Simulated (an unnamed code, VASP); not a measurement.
HRh2 in VASP and in the unnamed code

```
H Rh
1.0
     0.00000    2.45654    2.45654
     2.45654    0.00000    2.45654
     2.45654    2.45654    0.00000
H Rh
1 2
Direct
  0.00000 0.00000 0.00000
  0.25000 0.25000 0.25000
  0.75000 0.75000 0.75000
```

Alike in both runs: task relaxation of cell and atoms; functional PBE; k mesh 6 × 6 × 6; occupations gaussian, width 0.1 eV; no spin polarisation.

|  | VASP | unnamed code |
| --- | --- | --- |
| version | VASP 6.6.1 | unnamed code |
| potentials or method | VASP PAW PBE potentials, release 64 (H, Rh_pv), cutoff 600 eV | scalar-relativistic, plane waves, PAW |
| valence electrons in the cell | 31 | 35 |

The unnamed code gave:

- gap on the k mesh at the Fermi level, each at its own relaxed structure (eV): none
- relaxed volume (Å³/atom): 11.38
- relaxed length of the cell vector where the two differ most in proportion (Å): 3.641

**Question.** Which values does VASP return?

**Answer.** gap on the k mesh at the Fermi level, each at its own relaxed structure (eV): none; relaxed volume (Å³/atom): 11.38; relaxed length of the cell vector where the two differ most in proportion (Å): 3.642.

A gap of «none» marks a metal or a gap that the smearing closes. VASP's potentials hold 31 valence electrons a cell and the unnamed code's 35, so a difference there can come from the potentials and not from the codes.

The k mesh is coarse, so the values compare programs but aren't converged. Noted on VASP's run: the volume moved by over 15 %.

Cost of the runs:

- unnamed code: 4.9 s of wall time on 1 thread of an Arm Neoverse N1, started by `dft run input.yaml --threads 1 --pin off --max-ram 2048MiB --backend cpu --events-out ev --progress --plain --runs-dir out`.

Each run was timed once on a shared host, so it is rough. The unnamed code's time covers its whole relaxation, of 4 steps. The unnamed code was a development build.
